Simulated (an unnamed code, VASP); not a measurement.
## One calculation of InAg2Sb2, two programs

```xyz
5
Lattice="4.8280 0.0000 0.0000 -2.4140 4.1812 0.0000 0.0000 0.0000 7.8286" Properties=species:S:1:pos:R:3 pbc="T T T"
Sb    2.4142    1.3936    1.9203
Sb   -0.0002    2.7876    5.9083
In    0.0000    0.0000    0.0000
Ag    2.4142    1.3936    4.9453
Ag   -0.0002    2.7876    2.8833
```

Alike in both runs: task single point; functional PBEsol; k mesh 4 × 4 × 3; no spin polarisation.

|  | VASP | unnamed code |
| --- | --- | --- |
| version | VASP 6.6.1 | unnamed code |
| potentials or method | VASP PAW PBE potentials, release 64 (Sb, In_d, Ag) | PAW plane waves |
| plane-wave cutoff (eV) | 500 | 420 |
| occupations | fermi-dirac, width 0.1 eV | fermi-dirac |
| valence electrons in the cell | 45 | 81 |

VASP gave:

```
gap on the k mesh at the Fermi level (eV)                     : none
pressure (GPa)                                                : -7.7
traceless stress, the component that is largest in VASP (GPa) : 0.96
rms of the force components (eV/Å)                            : 0.208
```

Problem. What did the unnamed code give for the same quantities?

Solution. gap on the k mesh at the Fermi level (eV): none; pressure (GPa): -7.7; traceless stress, the component that is largest in VASP (GPa): 0.96; rms of the force components (eV/Å): 0.209.

VASP's potentials were made for PBE, not for PBEsol. Atom by atom the forces differ by 0.001 eV/Å (rms over components). A gap of «none» marks a metal or a gap that the smearing closes. VASP's potentials hold 45 valence electrons a cell and the unnamed code's 81, so a difference there can come from the potentials and not from the codes. The unnamed code's warnings: structure snapped to symmetry.

The k mesh is coarse, so the values compare programs but aren't converged. Spin-orbit coupling is off throughout.

Cost of the runs:

|  | VASP | unnamed code |
| --- | --- | --- |
| wall time | not given | 3.6 s |
| run on | 1 core | 1 thread |
| processor | Intel Xeon 8481C | Intel Xeon Platinum 8488C (Sapphire Rapids) |
| launch command | `mpirun -np 1 vasp_std > vasp.out` | `dft run input.yaml --threads 1 --pin off --max-ram 2560MiB --backend cpu --events-out ev --progress --plain --runs-dir out` |

Each time is that of a single run on a host shared with other jobs, which can slow it. A time includes anything else that the run computed. The unnamed code was a development build.
